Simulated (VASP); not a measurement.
Al8GeP7 (a cell with a defect), 16 atoms in the cell. The cell holds a defect, 16 atoms: a = 7.723 Å, b = 6.689 Å, c = 6.338 Å, α = 90.00°, β = 90.00°, γ = 90.00°. 

| Quantity | Value |
| --- | --- |
| Program | VASP 6.6.1 |
| Task | single point |
| Functional | PBEsol |
| Potentials or basis | VASP PAW PBE potentials, release 64 (Al, P, Ge_d) |
| Cutoff | 520 eV |
| k mesh | 2 × 2 × 2, shifted |
| Occupations | fermi-dirac, width 0.05 eV |
| Spin | collinear spin |
| Starting moments | [0.0, 0.2, 0.0, 0.0, 0.2, 0.0, 0.2, 0.2, 0.0, 0.0, 0.0, 0.0, 0.0, 0.0, 0.0, 0.2] μB |
| Dipole correction | no |
| Charge | -2 |
| Further INCAR settings | LREAL = Auto; ALGO = Normal; EDIFF = 1e-07; NBANDS = 54; NELECT = 75.0 |

Potentials or basis: VASP PAW PBE potentials, release 64 (Al, P, Ge_d).

The run is started by

```sh
$ cat potpaw_PBE.64/Al/POTCAR potpaw_PBE.64/P/POTCAR potpaw_PBE.64/Ge_d/POTCAR > POTCAR
$ mpirun -np 1 vasp_std > vasp.out
```

Hardware: 1 thread of Intel Xeon 8481C (shared host).

Task: How long does it take, and how much memory?

Result: It took 3.3 min on 1 thread of Intel Xeon 8481C (shared host), peak memory 0.52 GiB. Counts: scf iterations 18, k points 4.
